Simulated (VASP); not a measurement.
**Si18N24O (a cell with a defect): single point with PBE**

Si18N24O (a cell with a defect):

```
CELL_PARAMETERS angstrom
7.66339 0.00000 0.00000
-3.83169 6.63669 0.00000
0.00000 0.00000 8.77842
ATOMIC_POSITIONS crystal
Si 0.23272 0.83262 0.25074
Si 0.40660 0.23403 0.08444
Si 0.82505 0.59610 0.09025
Si 0.17287 0.40628 0.25104
Si 0.58401 0.76681 0.24873
Si 0.76573 0.17316 0.08480
Si 0.22590 0.82753 0.58278
Si 0.41797 0.24436 0.41853
Si 0.85189 0.66326 0.43213
Si 0.17624 0.41719 0.58371
Si 0.60862 0.77809 0.57652
Si 0.76720 0.18729 0.41810
Si 0.23067 0.82607 0.91647
Si 0.40213 0.23212 0.74974
Si 0.82763 0.58770 0.75254
Si 0.17317 0.40625 0.91723
Si 0.59399 0.76673 0.91348
Si 0.76691 0.17429 0.74983
N 0.32537 0.66767 0.24141
N 0.66665 0.33451 0.08521
N 0.97148 0.68170 0.25167
N 0.30291 0.97371 0.08120
N 0.66617 0.69967 0.08243
N 0.32504 0.29648 0.24876
N 0.02847 0.32938 0.08330
N 0.70049 0.03138 0.25118
N 0.34183 0.67677 0.58727
N 0.67544 0.35126 0.41809
N 0.97681 0.62208 0.59695
N 0.32015 0.97748 0.41534
N 0.61839 0.66109 0.40796
N 0.33003 0.30432 0.58533
N 0.03279 0.33499 0.41614
N 0.69481 0.03699 0.58345
N 0.33301 0.66719 0.91524
N 0.66132 0.32902 0.75823
N 0.96815 0.66770 0.92263
N 0.29387 0.97117 0.75193
N 0.67475 0.70050 0.74901
N 0.33016 0.30241 0.91839
N 0.03050 0.32473 0.75290
N 0.69946 0.02864 0.91715
O 0.95233 0.89912 0.49542
```

```
Program             : VASP 6.6.1
Task                : single point
Functional          : PBE
Potentials or basis : VASP PAW PBE potentials, release 64 (Si, N, O)
Cutoff              : 520 eV
k mesh              : 1 × 1 × 1, shifted
Occupations         : fermi-dirac, width 0.01 eV
Spin                : no spin polarisation
```

The largest force is 0.154 eV/Å.

Forces in eV/Å, atoms in the order of the input:
```
Si   0.007  0.004 -0.001
Si   0.004 -0.008 -0.005
Si  -0.010  0.005 -0.006
Si  -0.002  0.001  0.003
Si  -0.009  0.001 -0.015
Si   0.005  0.006 -0.009
Si   0.099 -0.003  0.024
Si  -0.023 -0.005  0.004
Si   0.004 -0.126 -0.065
Si   0.018 -0.004  0.002
Si   0.063  0.032 -0.002
Si   0.036 -0.007  0.009
Si   0.011 -0.001  0.008
Si   0.015 -0.001  0.007
Si  -0.008  0.008  0.007
Si   0.002  0.000  0.001
Si  -0.003 -0.001 -0.001
Si   0.007  0.012  0.005
N   -0.006 -0.002 -0.007
N   -0.004  0.002  0.002
N   -0.013  0.007  0.017
N   -0.006  0.004  0.011
N    0.002  0.006 -0.006
N   -0.005 -0.004  0.001
N    0.000 -0.002  0.002
N   -0.011 -0.012  0.002
N    0.029  0.000 -0.002
N   -0.001  0.013  0.002
N   -0.001  0.045 -0.025
N   -0.052 -0.009  0.011
N   -0.004 -0.042 -0.019
N    0.001 -0.007 -0.001
N   -0.002 -0.005 -0.003
N   -0.029  0.005 -0.001
N    0.006  0.001  0.001
N    0.000  0.012 -0.005
N    0.004 -0.003 -0.001
N   -0.002  0.010  0.003
N    0.009 -0.001  0.006
N    0.002  0.004  0.001
N   -0.002 -0.001 -0.005
N   -0.002 -0.001 -0.002
O   -0.129  0.067  0.051
```

Levels at points of the mesh, in eV from the Fermi level:
```csv
k point,band 98,band 99,band 100,band 101,band 102,band 103
"(0.25, 0.25, 0.25)",-1.44,-0.87,-0.28,3.25,3.40,3.54
```

Wall time 2.8 min on 1 thread of Intel(R) Xeon(R) Platinum 8259CL CPU @ 2.50GHz (Skylake/Cascade Lake), with other jobs on the host, peak memory 0.54 GiB.

Caveat: the cell carries a net charge on a neutralising background, which shifts energy and pressure; the cell is charged against a uniform background, so pressure and absolute levels hang on convention.
